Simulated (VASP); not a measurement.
# Al5BP6 (P1) in VASP: relaxation of cell and atoms with PBE

Aim: the relaxation of cell and atoms of Al5BP6 with PBE.

All numbers are computed with VASP 6.6.1; they aren't measurements. Logs are shortened: lines on timing, memory, paths and dates and some standing lists are left out, and cuts for length are marked.

## 1. The cell of the first run

The typed cell holds 12 atoms: a = 6.077 Å, b = 6.682 Å, c = 6.491 Å, α = 120.07°, β = 90.32°, γ = 88.64°.

## 2. Relaxation of cell and atoms, PBE

INCAR reads:

```
SYSTEM = Al5BP6
PREC = Accurate ; ENCUT = 600
EDIFF = 1E-6 ; ISMEAR = 0
SIGMA = 0.1 ; LREAL = .False.
LASPH = .True. ; NELM = 100
ALGO = Normal ; ISIF = 3
LWAVE = .False. ; LCHARG = .False.
GGA = PE ; IBRION = 2
NSW = 80 ; EDIFFG = -0.025
```

KPOINTS reads:

```
Automatic mesh
0
Gamma
  2 3 3
  0 0 0
```

POSCAR reads:

```
Al5BP6
1.0
    0.0735367902      0.0230265357      6.0769654998
    6.6816002266      0.0519579174      0.0774919612
   -3.2958032369      5.5914957670     -0.0177318601
Al B P
5 1 6
Direct
   -0.0234250211      0.6520117193     -0.0010932093
   -0.0060841996      0.3032402014      0.2904887457
    0.0129997002      0.9931524995      0.6533779457
    0.5136010968      0.6713064888      0.3314947330
    0.5164597861      0.3502970470      0.6545786300
    0.4906536997      0.0171074539      0.0379952865
    0.3993570540      0.6863611902     -0.0029214272
    0.3757273141      0.3182679921      0.2935100191
    0.3794126369      0.9758539860      0.6712997399
    0.8275440566     -0.0102633279     -0.0087292759
    0.8796559871      0.6920133650      0.3550380739
    0.8840979491      0.3506513847      0.7249607385
```

Potentials or basis: VASP PAW PBE potentials, release 64 (Al, B, P).

Started as:

```bash
$ cat potpaw_PBE.64/Al/POTCAR potpaw_PBE.64/B/POTCAR potpaw_PBE.64/P/POTCAR > POTCAR
$ mpirun -np 1 vasp_std > vasp.out
```

OUTCAR:

```text
SYSTEM = Al5BP6
   PREC = Accurate
   ENCUT = 600
   EDIFF = 1E-6
   ISMEAR = 0
   LREAL = .False.
   LASPH = .True.
   NELM = 100
   ISIF = 3
   GGA = PE
   IBRION = 2
   NSW = 80
   EDIFFG = -0.025

 ion  position               nearest neighbor table
   1  0.977  0.652  0.999-  12 2.00  11 2.27  10 2.44   7 2.59
   2  0.994  0.303  0.290-  10 2.28   8 2.32  11 2.50  12 2.76
   3  0.013  0.993  0.653-  11 2.15   9 2.23  12 2.31  10 2.48
   4  0.514  0.671  0.331-  11 2.23   9 2.26   7 2.32   8 2.42
   5  0.516  0.350  0.655-  12 2.28   7 2.33   8 2.40   9 2.71
   6  0.491  0.017  0.038-   8 1.97  10 2.06   7 2.18   9 2.35
   7  0.399  0.686  0.997-   6 2.18   4 2.32   5 2.33   1 2.59
   8  0.376  0.318  0.294-   6 1.97   2 2.32   5 2.40   4 2.42
   9  0.379  0.976  0.671-   3 2.23   4 2.26   6 2.35   5 2.71
  10  0.828  0.990  0.991-   6 2.06   2 2.28   1 2.44   3 2.48
  11  0.880  0.692  0.355-   3 2.15   4 2.23   1 2.27   2 2.50
  12  0.884  0.351  0.725-   1 2.00   5 2.28   3 2.31   2 2.76

  LATTYP: Found a triclinic cell.
 ALAT       =     6.6822515829
 B/A-ratio  =     0.9713143527
 C/A-ratio  =     0.9094919521
 COS(alpha) =     0.0056118550
 COS(beta)  =     0.0237239663
 COS(gamma) =     0.5010673086

  Lattice vectors:

 A1 = (  -6.6816002266,  -0.0519579174,  -0.0774919612)
 A2 = (  -3.2958032369,   5.5914957670,  -0.0177318601)
 A3 = (  -0.0735367902,  -0.0230265357,  -6.0769654998)

Analysis of symmetry for initial positions (statically):
=====================================================================
 Subroutine PRICEL returns:
 Original cell was already a primitive cell.

 Routine SETGRP: Setting up the symmetry group for a
 triclinic supercell.

 Subroutine GETGRP returns: Found  1 space group operations
 (whereof  1 operations were pure point group operations)
 out of a pool of  2 trial point group operations.

The static configuration has the point symmetry C_1 .

Analysis of symmetry for dynamics (positions and initial velocities):
=====================================================================
 Subroutine PRICEL returns:
 Original cell was already a primitive cell.

 Routine SETGRP: Setting up the symmetry group for a
 triclinic supercell.

 Subroutine GETGRP returns: Found  1 space group operations
 (whereof  1 operations were pure point group operations)
 out of a pool of  2 trial point group operations.

The dynamic configuration has the point symmetry C_1 .

 Subroutine INISYM returns: Found  1 space group operations
 (whereof  1 operations are pure point group operations),
 and found     1 'primitive' translations

[... 103 lines left out ...]
   IBRION =      2    ionic relax: 0-MD 1-quasi-New 2-CG
   NFREE  =      1    steps in history (QN), initial steepest desc. (CG)
   ISIF   =      3    stress and relaxation
   ISYM   =      2    0-nonsym 1-usesym 2-fastsym
   POTIM  = 0.5000    time-step for ionic-motion
   TEBEG  =    0.0;   TEEND  =   0.0 temperature during run
   PSTRESS=    0.0 pullay stress
   NELECT =      48.0000    total number of electrons
   NUPDOWN=      -1.0000    fix difference up-down
   EMIN   =  10.00;   EMAX   =-10.00  energy-range for DOS
   EFERMI =   0.00;   METHOD = LEGACY
   ISMEAR =     0;   SIGMA  =   0.10  broadening in eV -4-tet -1-fermi 0-gaus
   EFERMI_NEDOS =   21; number of points for ismear=-14 and -15
   IALGO  =     38    algorithm
   IMIX   =      4    mixing-type and parameters
     AMIX     =   0.40;   BMIX     =  1.00
     AMIX_MAG =   1.60;   BMIX_MAG =  1.00
  volume/ion in A,a.u.               =      19.00       128.24
  Fermi-wavevector in a.u.,A,eV,Ry     =   0.973831  1.840274 12.903050  0.948347
  Thomas-Fermi vector in A             =   2.104242
   LORBIT       =      0    0 simple, 1 ext, 2 COOP (PROOUT), +10 PAW based schemes
   GGA     = PE    functional components
   LHFCALC =     F    Hartree Fock is set to
   AEXX    =    0.0000 exact exchange contribution
   IVDW    =     0    specifies the selected vdW correction
   LEPSILON=     F    determine dielectric tensor
   LRPA    =     F    only Hartree local field effects (RPA)
 conjugate gradient relaxation of ions
 non-spin polarized calculation
 Gauss-broadening in eV      SIGMA  =   0.10
  energy-cutoff  :      600.00
  volume of cell :      228.04
 maximum number of plane-waves:      7626
 NGX is ok and might be reduce to    50

--------------------------------------- Ionic step        1  -------------------------------------------

 number of electron      48.0000001 magnetization

 Free energy of the ion-electron system (eV)
  ---------------------------------------------------
  ext. energy  EPLUGINS =         0.00000000
  ---------------------------------------------------
  free energy    TOTEN  =       -60.75914998 eV

  energy without entropy =      -60.75914998  energy(sigma->0) =      -60.75914998

------------------------ aborting loop because EDIFF is reached ----------------------------------------

  FORCE on cell =-STRESS in cart. coord.  units (eV):
  Direction    XX          YY          ZZ          XY          YZ          ZX
  --------------------------------------------------------------------------------------
  -------------------------------------------------------------------------------------
  Total       -1.3921657     10.7607470     10.2174538      6.5039099      3.6076935     -0.0207316
  in kB       -9.7810842     75.6029044     71.7858326     45.6951994     25.3469494     -0.1456559
  external PRESSURE =      45.8692176 kB  Pullay stress =       0.0000000 kB
[... 119 lines left out ...]
  FREE ENERGIE OF THE ION-ELECTRON SYSTEM (eV)
  ---------------------------------------------------
  free  energy   TOTEN  =       -62.5942860853 eV

  energy  without entropy=      -62.5942860853  energy(sigma->0) =      -62.59428609

[... ionic steps 4 to 19 ...]

--------------------------------------- Ionic step       20  -------------------------------------------

 number of electron      47.9999999 magnetization

------------------------ aborting loop because EDIFF is reached ----------------------------------------
[... 87 lines left out ...]
--------------------------------------- Ionic step       22  -------------------------------------------

 number of electron      47.9999999 magnetization

 Free energy of the ion-electron system (eV)
  ---------------------------------------------------
  ext. energy  EPLUGINS =         0.00000000
  ---------------------------------------------------
  free energy    TOTEN  =       -63.80892236 eV

  energy without entropy =      -63.80892236  energy(sigma->0) =      -63.80892236

 E-fermi :   5.5166     XC(G=0):  -9.3737

 val. band max:        5.0497243081   @ k =   0.0000   0.0000   0.0000
 cond. band min:       6.7423572143   @ k =   0.5000   0.3333   0.3333
 fundamental gap:      1.6926329063
 Fermi energy:         5.5165664610

 k-point     1 :       0.0000    0.0000    0.0000
  band No.  band energies     occupation
      1      -7.3234      2.00000
      2      -5.4032      2.00000
      3      -4.8181      2.00000
      4      -4.7398      2.00000
      5      -4.7385      2.00000
      6      -4.5332      2.00000
[... 368 lines left out ...]
  FREE ENERGIE OF THE ION-ELECTRON SYSTEM (eV)
  ---------------------------------------------------
  free  energy   TOTEN  =       -63.8089223599 eV

  energy  without entropy=      -63.8089223599  energy(sigma->0) =      -63.80892236

 reached required accuracy - stopping structural energy minimisation
```

CONTCAR:

```text
Al5BP6
   1.00000000000000
    -0.0022801953208701    0.0002904709015138    6.2014377538519030
     6.5329498500236873    0.0020439360306720    0.0014651330520352
    -3.2697828836706684    5.6562593778619394   -0.0008811944593137
  Al              B               P
     5     1     6
Direct
     0.0002050137630090    0.6805781706749634    0.0000774736757673
     0.0003529274445159    0.3193005597747852    0.3196496023295554
     0.0001916218202717    0.9997609490347830    0.6810017017488896
     0.5007190135759011    0.6670948003391248    0.3330859697452610
     0.5006312812381583    0.3330800820303776    0.6661730883216483
     0.4977377613067404    0.0001365664847147    0.0000126460958043
     0.3859021867133410    0.7078499553941123    0.9996516867690028
     0.3861007922387052    0.2925640099176051    0.2920036213324985
     0.3857389163911451    0.9999710151785206    0.7077994355129817
     0.8250143725023094    0.0001118131964648    0.0003280566138061
     0.8836228443261969    0.6664912838009796    0.3333202779593074
     0.8837833285797024    0.3330607941735688    0.6668964397954759

  0.00000000E+00  0.00000000E+00  0.00000000E+00
  0.00000000E+00  0.00000000E+00  0.00000000E+00
  0.00000000E+00  0.00000000E+00  0.00000000E+00
  0.00000000E+00  0.00000000E+00  0.00000000E+00
  0.00000000E+00  0.00000000E+00  0.00000000E+00
  0.00000000E+00  0.00000000E+00  0.00000000E+00
  0.00000000E+00  0.00000000E+00  0.00000000E+00
  0.00000000E+00  0.00000000E+00  0.00000000E+00
  0.00000000E+00  0.00000000E+00  0.00000000E+00
  0.00000000E+00  0.00000000E+00  0.00000000E+00
  0.00000000E+00  0.00000000E+00  0.00000000E+00
  0.00000000E+00  0.00000000E+00  0.00000000E+00
```

Run time: 13 min. Hardware: 1 thread of AMD EPYC 9R45 (Zen 5), shared host; peak memory 0.39 GiB.

What came out:

| Property | Result |
| --- | --- |
| Free energy | -63.8089 eV |
| Relaxed volume | 19.10 Å³/atom |
| Relaxed cell | a = 6.201 Å, b = 6.533 Å, c = 6.533 Å, α = 120.01°, β = 89.99°, γ = 90.01° |
| Space group after relaxing (to 0.1 Å) | P31m (No. 157) |
| Energy gained by relaxing | 254.1 meV/atom |
| Ionic steps | 22 |
| Pressure after relaxing | 0.0 GPa |
| Largest force after relaxing | 0.018 eV/Å |
| Band gap on the k mesh | 1.69 eV (least direct gap 1.99 eV) |

Forces on the atoms (eV/Å):
```
Al   0.011  0.002  0.008
Al   0.002 -0.004  0.008
Al   0.002 -0.008  0.005
Al  -0.010  0.002  0.000
Al   0.003  0.012  0.008
B    0.003 -0.006  0.003
P   -0.005  0.004 -0.007
P   -0.008  0.003 -0.015
P    0.008 -0.004  0.006
P   -0.011 -0.003  0.000
P    0.001  0.010 -0.001
P    0.005 -0.007 -0.015
```

The path:
| step | energy change (eV) | largest force (eV/Å) | pressure (GPa) | volume (Å³) |
| --- | --- | --- | --- | --- |
| 1 | 0.0000 | 6.4325 | 4.59 | 228.04 |
| 2 | -1.5491 | 3.3468 | -4.27 | 246.08 |
| 3 | -1.8351 | 2.5015 | -2.57 | 239.33 |
| 4 | -2.7615 | 0.9692 | -1.21 | 232.64 |
| 5 | -2.8442 | 0.8758 | -0.29 | 230.08 |
| 6 | -2.9876 | 0.4240 | 0.35 | 228.20 |
| 7 | -2.9919 | 0.4355 | 0.52 | 227.81 |
| 8 | -3.0255 | 0.2049 | -0.16 | 229.48 |
| 9 | -3.0257 | 0.2106 | -0.21 | 229.62 |
| 10 | -3.0371 | 0.1453 | 0.00 | 229.14 |
| 11 | -3.0399 | 0.1214 | 0.17 | 228.75 |
| 12 | -3.0444 | 0.1083 | -0.06 | 229.30 |
| 13 | -3.0444 | 0.1227 | -0.09 | 229.39 |
| 14 | -3.0468 | 0.0509 | -0.01 | 229.19 |
| 15 | -3.0471 | 0.0576 | 0.03 | 229.09 |
| 16 | -3.0481 | 0.0403 | 0.00 | 229.14 |
| 17 | -3.0481 | 0.0475 | 0.00 | 229.15 |
| 18 | -3.0488 | 0.0348 | -0.01 | 229.18 |
| 19 | -3.0490 | 0.0519 | -0.02 | 229.21 |
| 20 | -3.0494 | 0.0253 | 0.01 | 229.15 |
| 21 | -3.0495 | 0.0261 | 0.02 | 229.11 |
| 22 | -3.0498 | 0.0175 | -0.01 | 229.20 |

Final structure:
```yaml
crystal:
  lattice:
    - [-0.00228, 0.00029, 6.20144]
    - [6.53295, 0.00204, 0.00147]
    - [-3.26978, 5.65626, -0.00088]
  atoms:
    - { symbol: Al, position: [0.00020, 0.68058, 0.00008] }
    - { symbol: Al, position: [0.00035, 0.31930, 0.31965] }
    - { symbol: Al, position: [0.00019, 0.99976, 0.68100] }
    - { symbol: Al, position: [0.50072, 0.66709, 0.33309] }
    - { symbol: Al, position: [0.50063, 0.33308, 0.66617] }
    - { symbol: B, position: [0.49774, 0.00014, 0.00001] }
    - { symbol: P, position: [0.38590, 0.70785, 0.99965] }
    - { symbol: P, position: [0.38610, 0.29256, 0.29200] }
    - { symbol: P, position: [0.38574, 0.99997, 0.70780] }
    - { symbol: P, position: [0.82501, 0.00011, 0.00033] }
    - { symbol: P, position: [0.88362, 0.66649, 0.33332] }
    - { symbol: P, position: [0.88378, 0.33306, 0.66690] }
```

Levels at points of the mesh, in eV from the valence-band top:
```
           k point  band 22  band 23  band 24  band 25  band 26  band 27
(0.00, 0.00, 0.00)    -0.23     0.00     0.00     1.99     1.99     2.03
(0.50, 0.00, 0.00)    -0.79    -0.45    -0.44     2.06     2.84     3.01
```

Caveat: the k points lie up to 0.51 Å⁻¹ apart in the final cell. A k mesh can miss the band edges.
